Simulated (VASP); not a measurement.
A run of VASP 6.6.1:

The input INCAR:

```
  ALGO = Normal
  EDIFF = 1E-8
  ENCUT = 520
  GGA_COMPAT = False
  ISIF = 2
  ISMEAR = 0
  LASPH = True
  LCHARG = False
  LEFG = True
  LREAL = False
  LWAVE = False
  NBANDS = 35
  NELM = 120
  PREC = Accurate
  SIGMA = 0.01
```

Contents of KPOINTS:

```
k-points
0
Gamma
  8 8 4
```

POSCAR

```
Ta2O5
1.0
    3.8100292924      0.0000000000     -0.0289520227
    0.0000000000      3.8370788211      0.0000000000
   -1.8532826802      0.0000000000      6.4741390308
Ta O
2 5
Direct
    0.6462741381      0.0000000000      0.7923884905
    0.3537258619      0.0000000000      0.2076115095
    0.6506219495      0.5000000000      0.8005408384
    0.3493780505      0.5000000000      0.1994591616
    0.1854766931      0.0000000000      0.8707376717
    0.8145233069      0.0000000000      0.1292623283
    0.5000000000      0.0000000000      0.5000000000
```

Potentials or basis: VASP PAW LDA potentials, release 64 (Ta_pv, O).

Command:

```sh
$ cat potpaw_LDA.64/Ta_pv/POTCAR potpaw_LDA.64/O/POTCAR > POTCAR
$ mpirun -np 1 vasp_std > vasp.out
```

Hardware: 1 thread of Oxide Virtual Turin-like Processor (shared host).

Estimate the wall time of this run.

It took 6.4 min on 1 thread of Oxide Virtual Turin-like Processor, on a shared host, peak memory 0.3 GiB. Counts: scf iterations 17, k points 90.
